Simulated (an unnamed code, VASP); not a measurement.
## ZrS: VASP beside the unnamed code

The input INCAR:

```
ALGO = Fast ; EDIFF = 1E-7
ENCUT = 520 ; GGA = PS
ISIF = 2 ; ISMEAR = 0
LASPH = True ; LCHARG = True
LELF = True ; LREAL = False
LVHAR = True ; LWAVE = False
NBANDS = 16 ; NELM = 60
PREC = Accurate ; SIGMA = 0.15
```

File KPOINTS:

```
k-points
0
Gamma
  20 20 20
```

POSCAR

```
ZrS
1.0
    0.0000000000      2.5992195709      2.5992195709
    2.5830753500      0.0161442209      2.5830753500
    2.5830753500      2.5830753500      0.0161442209
Zr S
1 1
Direct
    0.0000000000      0.0000000000      0.0000000000
    0.5000000000      0.5000000000      0.5000000000
```

Input for the unnamed code:

```yaml
crystal:
  lattice:
    - [0.0, 2.5992195709, 2.5992195709]
    - [2.58307535, 0.0161442209, 2.58307535]
    - [2.58307535, 2.58307535, 0.0161442209]
  atoms:
    - { symbol: Zr, position: [0.0, 0.0, 0.0] }
    - { symbol: S, position: [0.5, 0.5, 0.5] }
basis:
  ecutwfc: 420
kpoints:
  mp_grid: { grid: [20, 20, 20] }
hamiltonian:
  xc: pbesol
scf:
  occupations: { method: gaussian, width: 0.15 }
output:
  forces: true
  stress: true
  eigenvalues: true
```

Change from the starting cell: strain +0.0125 x Voigt [0, 0, 0, 1, 0, 0], atoms carried along.

Alike in both runs: task single point; functional PBEsol; k mesh 20 × 20 × 20; occupations gaussian, width 0.15 eV; no spin polarisation.

```csv
,VASP,unnamed code
version,VASP 6.6.1,unnamed code
potentials or method,"VASP PAW PBE potentials, release 64 (Zr_sv, S)","scalar-relativistic, plane waves, PAW"
plane-wave cutoff (eV),520,420
valence electrons in the cell,18,18
```

|  | VASP | unnamed code | unnamed code less VASP |
| --- | --- | --- | --- |
| gap on the k mesh at the Fermi level (eV) | none | none | - |
| pressure (GPa) | 0.2 | 0.0 | -0.23 |
| traceless stress, the component that is largest in VASP (GPa) | -0.37 | -0.38 | -0.006 |

VASP's potentials were made for PBE, not for PBEsol. A gap of «none» marks a metal or a gap that the smearing closes. The functional is the same, so the differences come from potentials, cutoffs and numerics.

Time and hardware:

- unnamed code: 19 s of wall time on 1 thread of an Intel Xeon 6975P-C (Granite Rapids), started by `dft run input.yaml --threads 1 --pin off --max-ram 2560MiB --backend cpu --events-out ev --progress --plain --runs-dir out`.

Each run was timed once on a host shared with other jobs, which can slow it. A time includes anything else that the run computed. The unnamed code was a development build. These times show the scale of the cost.
